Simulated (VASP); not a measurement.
# MgS (R3m) in VASP: single point with PBEsol

Aim: the single point of MgS with PBEsol.

Everything below comes from runs of VASP 6.6.1. Logs are shortened: lines on timing, memory, paths and dates and some standing lists are left out, and cuts for length are marked.

## (1) The cell of the first run

It takes space group R3m (No. 160, trigonal). Conventional cell: a = 4.008 Å, b = 4.008 Å, c = 9.691 Å, α = 90.00°, β = 90.00°, γ = 120.00°. Mg (site symmetry 3m) has 4 S at 2.44 to 2.45 Å within 3.2 Å. Within 3.2 Å of S (site symmetry 3m) lie 4 Mg at 2.44 to 2.45 Å.

## (2) Single point, PBEsol, non-collinear spin, zero start, spin-orbit coupling

Contents of INCAR:

```
  PREC = Accurate
  ENCUT = 600
  EDIFF = 1E-6
  ISMEAR = 0
  SIGMA = 0.01
  LREAL = False
  LASPH = True
  NELM = 200
  ALGO = Normal
  ISIF = 2
  LWAVE = False
  LCHARG = False
  LNONCOLLINEAR = True
  MAGMOM = 0 0 0 0 0 0
  LORBIT = 11
  LSORBIT = True
  GGA_COMPAT = False
  LORBMOM = True
  GGA = PS
  NBANDS = 20
```

Contents of KPOINTS:

```
Automatic mesh
0
Gamma
  6 6 6
```

Contents of POSCAR:

```
MgS
1.0
   -0.0244238373      2.8096564399      2.8096564399
    2.8096564399     -0.0244238373      2.8096564399
    2.8096564399      2.8096564399     -0.0244238373
Mg S
1 1
Direct
   -0.0008553674     -0.0008553674     -0.0008553674
    0.2508553674      0.2508553674      0.2508553674
```

Potentials or basis: VASP PAW PBE potentials, release 64 (Mg, S).

Run with:

```
$ cat potpaw_PBE.64/Mg/POTCAR potpaw_PBE.64/S/POTCAR > POTCAR
$ mpirun -np 1 vasp_ncl > vasp.out
```

OUTCAR:

```text
PREC = Accurate
   ENCUT = 600
   EDIFF = 1E-6
   ISMEAR = 0
   LREAL = False
   LASPH = True
   NELM = 200
   ISIF = 2
   LNONCOLLINEAR = True
   LORBIT = 11
   LSORBIT = True
   GGA = PS

 ion  position               nearest neighbor table
   1  0.999  0.999  0.999-   2 2.44   2 2.45   2 2.45   2 2.45
   2  0.251  0.251  0.251-   1 2.44   1 2.45   1 2.45   1 2.45

  LATTYP: Found a trigonal (rhomboedric) cell.
 ALAT       =     3.9735293058
 COS(alpha) =     0.4912886180

  Lattice vectors:

 A1 = (  -0.0244238373,   2.8096564399,   2.8096564399)
 A2 = (   2.8096564399,  -0.0244238373,   2.8096564399)
 A3 = (   2.8096564399,   2.8096564399,  -0.0244238373)

Analysis of symmetry for initial positions (statically):
=====================================================================
 Subroutine PRICEL returns:
 Original cell was already a primitive cell.

 Routine SETGRP: Setting up the symmetry group for a
 trigonal (rhombohedral) supercell.

 Subroutine GETGRP returns: Found  6 space group operations
 (whereof  6 operations were pure point group operations)
 out of a pool of 12 trial point group operations.

The static configuration has the point symmetry C_3v.

Analysis of symmetry for dynamics (positions and initial velocities):
=====================================================================
 Subroutine PRICEL returns:
 Original cell was already a primitive cell.

 Routine SETGRP: Setting up the symmetry group for a
 trigonal (rhombohedral) supercell.

 Subroutine GETGRP returns: Found  6 space group operations
 (whereof  6 operations were pure point group operations)
 out of a pool of 12 trial point group operations.

The dynamic configuration has the point symmetry C_3v.

Analysis of structural, dynamic, and magnetic symmetry:
=====================================================================
 Subroutine PRICEL returns:
 Original cell was already a primitive cell.

 Routine SETGRP: Setting up the symmetry group for a
 trigonal (rhombohedral) supercell.

 Subroutine GETGRP returns: Found  6 space group operations
 (whereof  6 operations were pure point group operations)
 out of a pool of 12 trial point group operations.

The overall configuration has the point symmetry C_3v.

 Subroutine INISYM returns: Found  6 space group operations
 (whereof  6 operations are pure point group operations),
 and found     1 'primitive' translations

----------------------------------------------------------------------------------------

                                     Primitive cell

  volume of cell :      44.9382

  direct lattice vectors                    reciprocal lattice vectors
    -0.024423837  2.809656440  2.809656440    -0.175653919  0.177194237  0.177194237
     2.809656440 -0.024423837  2.809656440     0.177194237 -0.175653919  0.177194237
     2.809656440  2.809656440 -0.024423837     0.177194237  0.177194237 -0.175653919

  length of vectors
     3.973529306  3.973529306  3.973529306     0.306022703  0.306022703  0.306022703

  position of ions in fractional coordinates (direct lattice)
     0.999144633  0.999144633  0.999144633
     0.250855367  0.250855367  0.250855367

  ion indices of the primitive-cell ions
   primitive index   ion index
                 1           1
                 2           2

----------------------------------------------------------------------------------------

 KPOINTS: Automatic mesh

Automatic generation of k-mesh.
 Grid dimensions read from file:
 generate k-points for:    6    6    6

 Generating k-lattice:

  Cartesian coordinates                     Fractional coordinates (reciprocal lattice)
    -0.029275653  0.029532373  0.029532373     0.166666667  0.000000000  0.000000000
     0.029532373 -0.029275653  0.029532373     0.000000000  0.166666667  0.000000000
     0.029532373  0.029532373 -0.029275653     0.000000000  0.000000000  0.166666667

  Length of vectors
     0.051003784  0.051003784  0.051003784

  Shift w.r.t. Gamma in fractional coordinates (k-lattice)
     0.000000000  0.000000000  0.000000000

 Subroutine IBZKPT returns following result:
 ===========================================

 Found     56 irreducible k-points:

 Following reciprocal coordinates:
            Coordinates               Weight
  0.000000  0.000000  0.000000      1.000000
  0.166667  0.000000  0.000000      3.000000
 -0.166667 -0.000000 -0.000000      3.000000
  0.333333  0.000000  0.000000      3.000000
[... 43 lines left out ...]
   IBRION =     -1    ionic relax: 0-MD 1-quasi-New 2-CG
   NFREE  =      0    steps in history (QN), initial steepest desc. (CG)
   ISIF   =      2    stress and relaxation
   ISYM   =      2    0-nonsym 1-usesym 2-fastsym
   POTIM  = 0.5000    time-step for ionic-motion
   TEBEG  =    0.0;   TEEND  =   0.0 temperature during run
   PSTRESS=    0.0 pullay stress
   NELECT =       8.0000    total number of electrons
   NUPDOWN=      -1.0000    fix difference up-down
   EMIN   =  10.00;   EMAX   =-10.00  energy-range for DOS
   EFERMI =   0.00;   METHOD = LEGACY
   ISMEAR =     0;   SIGMA  =   0.01  broadening in eV -4-tet -1-fermi 0-gaus
   EFERMI_NEDOS =   21; number of points for ismear=-14 and -15
   IALGO  =     38    algorithm
   IMIX   =      4    mixing-type and parameters
     AMIX     =   0.40;   BMIX     =  1.00
     AMIX_MAG =   1.60;   BMIX_MAG =  1.00
  volume/ion in A,a.u.               =      22.47       151.63
  Fermi-wavevector in a.u.,A,eV,Ry     =   0.920943  1.740331 11.539599  0.848137
  Thomas-Fermi vector in A             =   2.046305
   LORBIT       =     11    0 simple, 1 ext, 2 COOP (PROOUT), +10 PAW based schemes
   GGA     = PS    functional components
   LHFCALC =     F    Hartree Fock is set to
   AEXX    =    0.0000 exact exchange contribution
   IVDW    =     0    specifies the selected vdW correction
   LEPSILON=     F    determine dielectric tensor
   LRPA    =     F    only Hartree local field effects (RPA)
 Gauss-broadening in eV      SIGMA  =   0.01
  energy-cutoff  :      600.00
  volume of cell :       44.94
 maximum number of plane-waves:      3024
   NGX = 15   NGY = 15   NGZ = 15

 number of electron       8.0000000 magnetization       0.0000000      0.0000000      0.0000000

 number of electron       8.0000000 magnetization       0.0000000     -0.0000000     -0.0000000

 number of electron       8.0000000 magnetization      -0.0000000      0.0000000      0.0000000

 Free energy of the ion-electron system (eV)
  ---------------------------------------------------
  ext. energy  EPLUGINS =         0.00000000
  ---------------------------------------------------
  free energy    TOTEN  =        -8.91735745 eV

  energy without entropy =       -8.91735745  energy(sigma->0) =       -8.91735745

 E-fermi :   1.1822     XC(G=0):  -8.6141

 val. band max:        1.1277383046   @ k =   0.0000   0.0000   0.0000
 cond. band min:       4.4031546103   @ k =   0.0000   0.0000   0.0000
 fundamental gap:      3.2754163057
 Fermi energy:         1.1821856758

 k-point     1 :       0.0000    0.0000    0.0000
  band No.  band energies     occupation
      1     -10.2385      1.00000
      2     -10.2385      1.00000
      3       0.9960      1.00000
      4       0.9960      1.00000
      5       1.0657      1.00000
      6       1.0657      1.00000
[... 541 lines left out ...]
     19      12.7102      0.00000
     20      12.7130      0.00000

 [... further k-points ...]

------------------------ aborting loop because EDIFF is reached ----------------------------------------

  FORCE on cell =-STRESS in cart. coord.  units (eV):
  Direction    XX          YY          ZZ          XY          YZ          ZX
  --------------------------------------------------------------------------------------
  -------------------------------------------------------------------------------------
  Total        0.0505034      0.0505034      0.0505034      0.0679358      0.0679358      0.0679358
  in kB        1.8005911      1.8005911      1.8005911      2.4221090      2.4221090      2.4221090
  external PRESSURE =       1.8005911 kB  Pullay stress =       0.0000000 kB

 VOLUME and BASIS-vectors are now :
 -----------------------------------------------------------------------------
  energy-cutoff  :      600.00
  volume of cell :       44.94
      direct lattice vectors                 reciprocal lattice vectors
    -0.024423837  2.809656440  2.809656440    -0.175653919  0.177194237  0.177194237
     2.809656440 -0.024423837  2.809656440     0.177194237 -0.175653919  0.177194237
     2.809656440  2.809656440 -0.024423837     0.177194237  0.177194237 -0.175653919

 POSITION                                       TOTAL-FORCE (eV/Angst)
 -----------------------------------------------------------------------------------
      5.59010      5.59010      5.59010        -0.001062     -0.001062     -0.001062
      1.40351      1.40351      1.40351         0.001062      0.001062      0.001062
 -----------------------------------------------------------------------------------
    total drift:                               -0.000095     -0.000095     -0.000095

  FREE ENERGIE OF THE ION-ELECTRON SYSTEM (eV)
  ---------------------------------------------------
  free  energy   TOTEN  =        -8.9173574543 eV

  energy  without entropy=       -8.9173574543  energy(sigma->0) =       -8.91735745

 orbital moment (x)

 # of ion     p       d       tot
 ----------------------------------------
  1        -0.000   0.000  -0.000
  2         0.000   0.000   0.000
 ----------------------------------------
           -0.000   0.000   0.000

 orbital moment (y)

 # of ion     p       d       tot
 ----------------------------------------
  1         0.000  -0.000  -0.000
  2         0.000   0.000   0.000
 ----------------------------------------
            0.000  -0.000   0.000

 orbital moment (z)

 # of ion     p       d       tot
 ----------------------------------------
  1         0.000  -0.000  -0.000
  2         0.000   0.000   0.000
 ----------------------------------------
            0.000  -0.000  -0.000

 Spin-Orbit-Coupling matrix elements

 Ion:    1  E_soc:     -0.0000462
 l=   1
     0.0000000    -0.0000077    -0.0000077
    -0.0000077     0.0000000    -0.0000077
    -0.0000077    -0.0000077     0.0000000
 l=   2
     0.0000000    -0.0000000     0.0000000    -0.0000000    -0.0000000
    -0.0000000     0.0000000    -0.0000000    -0.0000000    -0.0000000
     0.0000000    -0.0000000     0.0000000    -0.0000000     0.0000000
    -0.0000000    -0.0000000    -0.0000000     0.0000000    -0.0000000
    -0.0000000    -0.0000000     0.0000000    -0.0000000     0.0000000
 l=   3
     0.0000000     0.0000000     0.0000000     0.0000000     0.0000000     0.0000000     0.0000000
     0.0000000     0.0000000     0.0000000     0.0000000     0.0000000     0.0000000     0.0000000
     0.0000000     0.0000000     0.0000000     0.0000000     0.0000000     0.0000000     0.0000000
     0.0000000     0.0000000     0.0000000     0.0000000     0.0000000     0.0000000     0.0000000
     0.0000000     0.0000000     0.0000000     0.0000000     0.0000000     0.0000000     0.0000000
     0.0000000     0.0000000     0.0000000     0.0000000     0.0000000     0.0000000     0.0000000
     0.0000000     0.0000000     0.0000000     0.0000000     0.0000000     0.0000000     0.0000000

 Ion:    2  E_soc:     -0.0016436
 l=   1
     0.0000000    -0.0002739    -0.0002739
    -0.0002739     0.0000000    -0.0002739
    -0.0002739    -0.0002739     0.0000000
 l=   2
     0.0000000     0.0000000     0.0000000     0.0000000     0.0000000
     0.0000000     0.0000000     0.0000000     0.0000000     0.0000000
     0.0000000     0.0000000     0.0000000     0.0000000     0.0000000
     0.0000000     0.0000000     0.0000000     0.0000000     0.0000000
     0.0000000     0.0000000     0.0000000     0.0000000     0.0000000
 l=   3
     0.0000000     0.0000000     0.0000000     0.0000000     0.0000000     0.0000000     0.0000000
     0.0000000     0.0000000     0.0000000     0.0000000     0.0000000     0.0000000     0.0000000
     0.0000000     0.0000000     0.0000000     0.0000000     0.0000000     0.0000000     0.0000000
     0.0000000     0.0000000     0.0000000     0.0000000     0.0000000     0.0000000     0.0000000
     0.0000000     0.0000000     0.0000000     0.0000000     0.0000000     0.0000000     0.0000000
     0.0000000     0.0000000     0.0000000     0.0000000     0.0000000     0.0000000     0.0000000
     0.0000000     0.0000000     0.0000000     0.0000000     0.0000000     0.0000000     0.0000000

 total charge

# of ion       s       p       d       tot
------------------------------------------
    1        0.166   0.148   0.039   0.353
    2        1.305   2.487   0.000   3.791
--------------------------------------------------
tot          1.470   2.635   0.039   4.144

 magnetization (x)

# of ion       s       p       d       tot
------------------------------------------
    1        0.000   0.000   0.000   0.000
    2        0.000   0.000   0.000   0.000
--------------------------------------------------
tot          0.000   0.000   0.000   0.000

 magnetization (y)

# of ion       s       p       d       tot
------------------------------------------
    1        0.000   0.000   0.000   0.000
    2        0.000   0.000   0.000   0.000
--------------------------------------------------
tot          0.000   0.000   0.000   0.000

 magnetization (z)

# of ion       s       p       d       tot
------------------------------------------
    1       -0.000   0.000   0.000  -0.000
    2        0.000  -0.000   0.000  -0.000
--------------------------------------------------
tot         -0.000   0.000   0.000  -0.000
```

Run time: 1.7 min. Hardware: 1 thread of Intel Xeon (Emerald Rapids), shared host; peak memory 0.36 GiB.

Results:

* Free energy: -8.9174 eV
* Pressure: 0.2 GPa
* Net moment: 0.00 μB per cell
* Valence electrons inside the program's atomic spheres: Mg 0.35; S 3.79

Moments on the atoms (μB; x, y, z):
```
Mg  0.00 0.00 0.00
S   0.00 0.00 0.00
```

Caveat: the PAW data sets were made with another functional, which shifts forces and pressure a little.
